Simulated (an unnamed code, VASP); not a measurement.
# MoSeS in VASP and in the unnamed code

```
S Mo Se
1.0
     3.20458    0.00000    0.00000
    -1.60229    2.77525    0.00000
     0.00000    0.00000   24.52000
S Mo Se
1 1 1
Direct
  0.00000 0.00000 0.56166
  0.33333 0.66667 0.62416
  0.00000 0.00000 0.69358
```

Alike in both runs: task single point; functional PBEsol; k mesh 12 × 12 × 1; occupations gaussian, width 0.04 eV; no spin polarisation.

|  | VASP | unnamed code |
| --- | --- | --- |
| version | VASP 6.6.1 | unnamed code |
| potentials or method | VASP PAW PBE potentials, release 64 (S, Mo_sv, Se), cutoff 400 eV | scalar-relativistic, plane waves, PAW |
| valence electrons in the cell | 26 | 36 |

```tsv
	VASP	unnamed code	unnamed code less VASP
gap on the k mesh at the Fermi level (eV)	1.71	1.71	-0.002
least direct gap on the mesh (eV)	1.71	1.71	-0.002
rms of the force components (eV/Å)	0.059	0.063	+0.0035
```

VASP's potentials were made for PBE, not for PBEsol. Atom by atom the forces differ by 0.021 eV/Å (rms over components). The functional is the same, so the differences come from potentials, cutoffs and numerics. VASP's potentials hold 26 valence electrons a cell and the unnamed code's 36, so a difference there can come from the potentials and not from the codes. The unnamed code's warnings: xc potential rough in thin density.

Run times:

- unnamed code: 6.8 s of wall time on 2 threads of an Arm Neoverse V2, started by `dft run input.yaml --threads 2 --pin off --max-ram 5120MiB --backend cpu --events-out ev --progress --plain --runs-dir out`.

Each run was timed once on a shared host, so it is rough. A run may also have computed things that aren't shown. The unnamed code was a development build. These times show the scale of the cost.
